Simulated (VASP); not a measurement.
Set up this calculation in VASP 6.6.1, as the native input.

| Property | Result |
| --- | --- |
| Task | single point |
| Functional | PBE |
| Potentials or basis | VASP PAW PBE potentials, release 64 (Sn_d, O) |
| Cutoff | 520 eV |
| k mesh | 6 × 6 × 8 |
| Occupations | gaussian, width 0.05 eV |
| Spin | no spin polarisation |
| Dipole correction | no |
| Further INCAR settings | ALGO = Normal; EDIFF = 1e-06; NBANDS = 35 |

The structure of SnO2 lies in POSCAR:

```
SnO2
1.0
    4.8277933061      0.0000000000      0.0000000000
    0.0000000000      4.8278069700      0.0000000000
    0.0000000000      0.0000000000      3.2379014612
Sn O
2 4
Direct
    0.5000000000      0.5000000000      0.5000000000
    0.0000000000      0.0000000000      0.0000000000
    0.2919258790      0.2919837714      0.0000000000
    0.7919258790      0.2080162286      0.5000000000
    0.2080741210      0.7919837714      0.5000000000
    0.7080741210      0.7080162286      0.0000000000
```

This cell differs from its parent crystal: atoms shifted along a free coordinate, c/a of the conventional cell at fixed volume 0.6707.

One way to write it, as run:

INCAR

```
SYSTEM = SnO2
ALGO     = Normal         ! electronic algorithm
EDIFF    = 1E-6           ! SCF threshold, eV
ENCUT    = 520            ! plane-wave cutoff, eV
GGA      = PE             ! functional
ISIF     = 2              ! what is computed and relaxed
ISMEAR   = 0              ! smearing method
LASPH    = .True.         ! aspherical terms in the spheres
LCHARG   = .True.         ! write CHGCAR
LELF     = .True.         ! ELF
LREAL    = .False.        ! projectors in reciprocal space
LVHAR    = .True.       
LWAVE    = .False.        ! write WAVECAR
NBANDS   = 35             ! bands
NELM     = 60             ! most SCF steps
PREC     = Accurate       ! precision mode
SIGMA    = 0.05           ! smearing width, eV
```

KPOINTS

```
k-points
0
Gamma
  6 6 8
  0 0 0
```

Potentials or basis: VASP PAW PBE potentials, release 64 (Sn_d, O).

The run is started by

```bash
$ cat potpaw_PBE.64/Sn_d/POTCAR potpaw_PBE.64/O/POTCAR > POTCAR
$ mpirun -np 1 vasp_std > vasp.out
```

Results of the run:

| Item | Value |
| --- | --- |
| Pressure | 0.1 GPa |
| Largest force | 1.883 eV/Å |
| Band gap on the k mesh | 0.33 eV |

Caveat: semilocal functionals underestimate gaps, and a narrow one can read as zero; spin-orbit coupling is left out, which moves the levels of the heavy elements; forces of over 1 eV/Å act on the atoms, so gaps and moduli don't describe the material at rest.

Wall time 84 s on 1 thread of Oxide Virtual Turin-like Processor, on a shared host, peak memory 0.25 GiB.
